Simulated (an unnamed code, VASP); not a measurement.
## Two plane-wave programs on InP

INCAR

```
ALGO     = Normal         # electronic algorithm
EDIFF    = 1E-6           # SCF threshold, eV
ENCUT    = 520            # plane-wave cutoff, eV
GGA      = CA             # functional
ISIF     = 2              # what is computed and relaxed
ISMEAR   = 0              # smearing method
LASPH    = True           # aspherical terms in the spheres
LCHARG   = False          # write CHGCAR
LREAL    = False          # projectors in reciprocal space
LWAVE    = False          # write WAVECAR
NBANDS   = 16             # bands
NELM     = 60             # most SCF steps
PREC     = Accurate       # precision mode
SIGMA    = 0.05           # smearing width, eV
```

KPOINTS

```
k-points
0
Gamma
  12 12 12
```

Contents of POSCAR:

```
InP
1.0
    0.0000000000      2.7212203410      2.8915315492
    2.8915315492      0.0000000000      2.8915315492
    2.8915315492      2.7212203410      0.0000000000
In P
1 1
Direct
    0.0000000000      0.0000000000      0.0000000000
    0.7500000000      0.7500000000      0.7500000000
```

Input for the unnamed code:

```yaml
crystal:
  lattice:
    - [0.0, 2.721220341, 2.8915315492]
    - [2.8915315492, 0.0, 2.8915315492]
    - [2.8915315492, 2.721220341, 0.0]
  atoms:
    - { symbol: In, position: [0.0, 0.0, 0.0] }
    - { symbol: P, position: [0.75, 0.75, 0.75] }
basis:
  ecutwfc: 420
kpoints:
  mp_grid: { grid: [12, 12, 12] }
hamiltonian:
  xc: lda
  pseudopotentials: { kind: paw, paw: { folder: soft_1 } }
scf:
  occupations: { method: gaussian, width: 0.05 }
output:
  forces: true
  stress: true
  eigenvalues: true
```

Alike in both runs: task single point; functional LDA; k mesh 12 × 12 × 12; occupations gaussian, width 0.05 eV; no spin polarisation.

|  | VASP | unnamed code |
| --- | --- | --- |
| version | VASP 6.6.1 | unnamed code |
| potentials or method | VASP PAW LDA potentials, release 64 (In_d, P), cutoff 520 eV | scalar-relativistic, plane waves, PAW |
| valence electrons in the cell | 18 | 18 |

```csv
,VASP,unnamed code,unnamed code less VASP
gap on the k mesh at the Fermi level (eV),0.86,0.82,-0.031
least direct gap on the mesh (eV),0.86,0.82,-0.031
pressure (GPa),7.1,7.0,-0.03
"traceless stress, the component that is largest in VASP (GPa)",1.35,1.36,+0.006
```

LDA's correlation is that of Perdew and Zunger in VASP and of Perdew and Wang (1992) in the unnamed code.

Cost of the runs:

- unnamed code: 5.2 s of wall time on 1 thread of an Intel Xeon 6975P-C (Granite Rapids), started by `dft run input.yaml --threads 1 --pin off --max-ram 2048MiB --backend cpu --events-out ev --progress --plain --runs-dir out`.

Each time is that of a single run on a host shared with other jobs, which can slow it. A run may also have computed things that aren't shown. The unnamed code was a development build. These times show the scale of the cost.
